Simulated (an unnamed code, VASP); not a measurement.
**ReS: VASP beside the unnamed code**

The input INCAR:

```
SYSTEM = ReS
  PREC = Accurate
  ENCUT = 520
  EDIFF = 1E-6
  ISMEAR = 0
  SIGMA = 0.05
  LREAL = .FALSE.
  LASPH = .TRUE.
  NELM = 150
  ALGO = Normal
  ISIF = 2
  LWAVE = .FALSE.
  LCHARG = .FALSE.
  ISPIN = 2
  MAGMOM = 0.05 0
  LORBIT = 11
  LMAXMIX = 4
  GGA = PE
  NBANDS = 18
```

The input KPOINTS:

```
regular mesh
0
G
  12 12 12
  0 0 0
```

The input POSCAR:

```
ReS
1.0
    0.0000000000      2.6007559290      2.6007559290
    2.6007559290      0.0000000000      2.6007559290
    2.6007559290      2.6007559290      0.0000000000
Re S
1 1
Direct
    0.0000000000      0.0000000000      0.0000000000
    0.2500000000      0.2500000000      0.2500000000
```

Input for the unnamed code:

```yaml
crystal:
  lattice:
    - [0.0, 2.600755929, 2.600755929]
    - [2.600755929, 0.0, 2.600755929]
    - [2.600755929, 2.600755929, 0.0]
  atoms:
    - { symbol: Re, position: [0.0, 0.0, 0.0], spin: 0.05 }
    - { symbol: S, position: [0.25, 0.25, 0.25] }
basis:
  ecutwfc: 420
  ecutrho_ratio: 4
kpoints:
  mp_grid: { grid: [12, 12, 12] }
hamiltonian:
  xc: pbe
scf:
  occupations: { method: gaussian, width: 0.05 }
output:
  forces: true
  stress: true
  eigenvalues: true
  populations: true
magnetization:
  spin_polarized: true
```

Alike in both runs: task single point; functional PBE; k mesh 12 × 12 × 12; occupations gaussian, width 0.05 eV; collinear spin.

|  | VASP | unnamed code |
| --- | --- | --- |
| version | VASP 6.6.1 | unnamed code |
| potentials or method | VASP PAW PBE potentials, release 64 (Re, S) | scalar-relativistic, plane waves, PAW |
| plane-wave cutoff (eV) | 520 | 420 |
| valence electrons in the cell | 13 | 21 |

```csv
,VASP,unnamed code,unnamed code less VASP
gap on the k mesh at the Fermi level (eV),none,none,-
pressure (GPa),5.3,3.8,-1.51
net moment per atom (μB),0.01,0.00,-0.008
```

A gap of «none» marks a metal or a gap that the smearing closes. VASP's potentials hold 13 valence electrons a cell and the unnamed code's 21, so a difference there can come from the potentials and not from the codes. The unnamed code's warnings: seeded moment not kept.

Spin-orbit coupling is off throughout.

Run times:

|  | VASP | unnamed code |
| --- | --- | --- |
| wall time | not given | 13 s |
| run on | 1 core | 2 threads |
| processor | AMD EPYC 9R45 (Zen 5) | Arm Neoverse V2 |
| launch command | `mpirun -np 1 vasp_std > vasp.out` | `dft run input.yaml --threads 2 --pin off --max-ram 2662MiB --backend cpu --events-out ev --progress --plain --runs-dir out` |

Each time is that of a single run on a shared host, so it is rough. A run may also have computed things that aren't shown. The unnamed code was a development build. These times show the scale of the cost.
